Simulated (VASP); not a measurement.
**CmSi2: single point with PBE+U**

The system is CmSi2.

```
CELL_PARAMETERS angstrom
0.00000 3.33680 3.33680
3.33680 0.00000 3.33680
3.33680 3.33680 0.00000
ATOMIC_POSITIONS crystal
Cm 0.00000 0.00000 0.00000
Si 0.25000 0.25000 0.25000
Si 0.75000 0.75000 0.75000
```

| Property | Result |
| --- | --- |
| Program | VASP 6.6.1 |
| Task | single point |
| Functional | PBE |
| Potentials or basis | VASP PAW PBE potentials, release 64 (Cm, Si) |
| Cutoff | 520 eV |
| k mesh | 8 × 8 × 8 |
| Occupations | gaussian, width 0.05 eV |
| Spin | collinear spin |
| Starting moments | [7.44, 0.0, 0.0] μB |
| Hubbard terms | Cm f U = 4.0 eV |
| Dipole correction | no |
| Further INCAR settings | ALGO = Normal; EDIFF = 1e-07; NBANDS = 24 |

| Property | Result |
| --- | --- |
| Pressure | 0.0 GPa |
| Net moment | 7.09 μB per cell |
| Site moments | Cm +6.92; Si -0.02 μB |
| Valence electrons inside the program's atomic spheres | Cm 16.34; Si 1.59 |

Levels at points of the mesh, in eV from the Fermi level:
Spin up:
| k point | band 12 | band 13 | band 14 | band 15 | band 16 | band 17 | band 18 | band 19 | band 20 | band 21 |
| --- | --- | --- | --- | --- | --- | --- | --- | --- | --- | --- |
| (0.00, 0.00, 0.00) | -4.66 | -2.98 | -2.98 | -2.98 | -2.95 | 1.18 | 1.18 | 2.88 | 2.88 | 2.88 |
| (0.50, 0.00, 0.00) | -4.65 | -4.63 | -2.26 | -2.26 | -0.98 | 0.54 | 0.59 | 0.59 | 2.08 | 2.08 |
| (0.50, 0.50, 0.00) | -4.67 | -4.55 | -4.51 | -1.32 | -1.32 | 0.55 | 0.55 | 0.66 | 3.00 | 4.53 |
Spin down:
```
           k point  band 5  band 6  band 7  band 8  band 9  band 10  band 11  band 12  band 13  band 14
(0.00, 0.00, 0.00)   -9.52   -4.45   -2.63   -2.63   -2.63     1.61     1.61     1.61     1.99     1.99
(0.50, 0.00, 0.00)   -7.83   -6.49   -1.90   -1.90   -0.51    -0.17     0.18     0.18     2.63     3.00
(0.50, 0.50, 0.00)   -6.70   -6.69   -4.28   -1.42   -1.42     1.24     1.24     1.37     2.04     2.51
```

Eigenvalues of the final occupation matrices:
```tsv
site	spin	trace	eigenvalues
site 1 f	1	6.89	0.97 0.98 0.98 0.98 0.99 0.99 0.99
site 1 f	2	0.09	0.01 0.01 0.01 0.02 0.02 0.02 0.02
```

Wall time 2.9 min on 1 thread of Intel(R) Xeon(R) Platinum 8559C (Emerald Rapids) (shared host), peak memory 0.3 GiB.

Caveat: the magnetic or orbital state may not be the lowest; spin-orbit coupling is left out, which moves the levels of the heavy elements; the U is typed as a test and isn't derived for this compound.
